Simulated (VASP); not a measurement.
Wanted: the native input for a VASP 6.6.1 run.

```yaml
Task: single point
Functional: PBEsol
Potentials_or_basis: VASP PAW PBE potentials, release 64 (Sn_d, O)
Cutoff: 520 eV
k_mesh: 10 × 10 × 10
Occupations: gaussian, width 0.05 eV
Spin: no spin polarisation
Dipole_correction: no
Further_INCAR_settings: ALGO = Normal; EDIFF = 1e-06; NBANDS = 20
```

The structure of SnO2 lies in POSCAR:

```
SnO2
1.0
    0.0000000000      2.5425519447      2.5425519447
    2.5425519447      0.0000000000      2.5425519447
    2.5425519447      2.5425519447      0.0000000000
Sn O
1 2
Direct
    0.0000000000      0.0000000000      0.0000000000
    0.2500000000      0.2500000000      0.2500000000
    0.7657322253      0.7342677747      0.7657322253
```

This cell differs from its parent crystal: atom 3 (O) moved 0.08 Å along y.

The input as run:

INCAR

```
ALGO = Normal ; EDIFF = 1E-6
ENCUT = 520 ; GGA = PS
ISIF = 2 ; ISMEAR = 0
LASPH = True ; LCHARG = True
LELF = True ; LREAL = False
LVHAR = True ; LWAVE = False
NBANDS = 20 ; NELM = 80
PREC = Accurate ; SIGMA = 0.05
```

KPOINTS

```
k-points
0
Gamma
  10 10 10
```

Potentials or basis: VASP PAW PBE potentials, release 64 (Sn_d, O).

The run is started by

```bash
$ cat potpaw_PBE.64/Sn_d/POTCAR potpaw_PBE.64/O/POTCAR > POTCAR
$ mpirun -np 1 vasp_std > vasp.out
```

Results of the run:

- Pressure: 0.8 GPa
- Largest force: 0.824 eV/Å
- Band gap on the k mesh: 0.09 eV (least direct gap 1.34 eV)

Caveat: the cell differs from its parent crystal (atom 3 (O) moved 0.08 Å along y); semilocal functionals underestimate gaps, and a narrow one can read as zero; the PAW data sets were made with another functional, which shifts forces and pressure a little; spin-orbit coupling is left out, which moves the levels of the heavy elements.

Run time: 86 s on 1 thread of Intel(R) Xeon(R) Platinum 8559C (Emerald Rapids), on a shared host, peak memory 0.23 GiB.
